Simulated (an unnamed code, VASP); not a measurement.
Ru: VASP beside the unnamed code

File POSCAR:

```
Ru
1.0
    2.6974396414      0.0000000000      0.0000000000
   -1.3487198207      2.3360512546      0.0000000000
    0.0000000000      0.0000000000      4.3698522191
Ru
2
Direct
    0.3333333333      0.6666666667      0.2500000000
    0.6666666667      0.3333333333      0.7500000000
```

File INCAR.step1:

```
PREC = Accurate
ENCUT = 520
ISMEAR = -1
SIGMA = 0.05
LREAL = F
LASPH = T
NELM = 100
NBANDS = 21
GGA = PE
ALGO = Normal
EDIFF = 1E-4
LWAVE = T
LCHARG = F
```

INCAR.step2

```
PREC = Accurate
ENCUT = 520
EDIFF = 1E-8
ISMEAR = -1
SIGMA = 0.05
LREAL = F
LASPH = T
NELM = 100
ALGO = Normal
ISIF = 2
LWAVE = F
LCHARG = F
METAGGA = R2SCAN
LMIXTAU = T
LEFG = T
NBANDS = 21
ISTART = 1
```

The input KPOINTS:

```
Automatic mesh
0
Gamma
  13 13 7
```

Input for the unnamed code:

```yaml
crystal:
  lattice:
    - [2.6974396414, 0.0, 0.0]
    - [-1.3487198207, 2.3360512546, 0.0]
    - [0.0, 0.0, 4.3698522191]
  atoms:
    - { symbol: Ru, position: [0.3333333333, 0.6666666667, 0.25] }
    - { symbol: Ru, position: [0.6666666667, 0.3333333333, 0.75] }
kpoints:
  mp_grid: { grid: [13, 13, 7] }
scf:
  occupations: { method: fermi_dirac, width: 0.05 }
hamiltonian:
  xc: r2scan
  pseudopotentials: { kind: paw }
output:
  forces: true
  stress: true
  eigenvalues: true
  efg: { contact_densities: true }
  populations: true
  write_density: true
  write_potential: true
  elf: true
  volumetric_format: npy
```

Change from the starting cell: shortest bond scaled by 1, PAW files.

Alike in both runs: task electric field gradients; functional r2SCAN; k mesh 13 × 13 × 7; occupations fermi-dirac, width 0.05 eV; no spin polarisation.

|  | VASP | unnamed code |
| --- | --- | --- |
| version | VASP 6.6.1 | unnamed code |
| potentials or method | VASP PAW PBE potentials, release 64 (Ru_pv) | PAW with the unnamed code's default frozen-core files, scalar-relativistic |
| plane-wave cutoff (eV) | 520 | 500 |
| valence electrons in the cell | 28 | 32 |

VASP gave:

| Quantity | Value |
| --- | --- |
| pressure (GPa) | -5.2 |
| traceless stress, the component that is largest in VASP (GPa) | -9.03 |
| size of Vzz on the site where it differs most (V/Å²) | 7.4 |

**Question.** What did the unnamed code give for the same quantities?

**Answer.** Pressure (GPa): -6.6; traceless stress, the component that is largest in VASP (GPa): -9.06; size of Vzz on the site where it differs most (V/Å²): 5.6.

VASP's potentials were made for PBE, not for r2SCAN. The functional is the same, so the differences come from potentials, cutoffs and numerics. VASP's potentials hold 28 valence electrons a cell and the unnamed code's 32, so a difference there can come from the potentials and not from the codes.

Cost of the runs:

- unnamed code: 8.6 s of wall time on 1 thread of an Intel Xeon Platinum 8488C (Sapphire Rapids), started by `dft run input.yaml --threads 1 --pin off --max-ram 2048MiB --backend cpu --events-out ev --progress --plain --runs-dir out`.

Each time is that of a single run on a shared host, so it is rough. A time includes anything else that the run computed. The unnamed code was a development build.
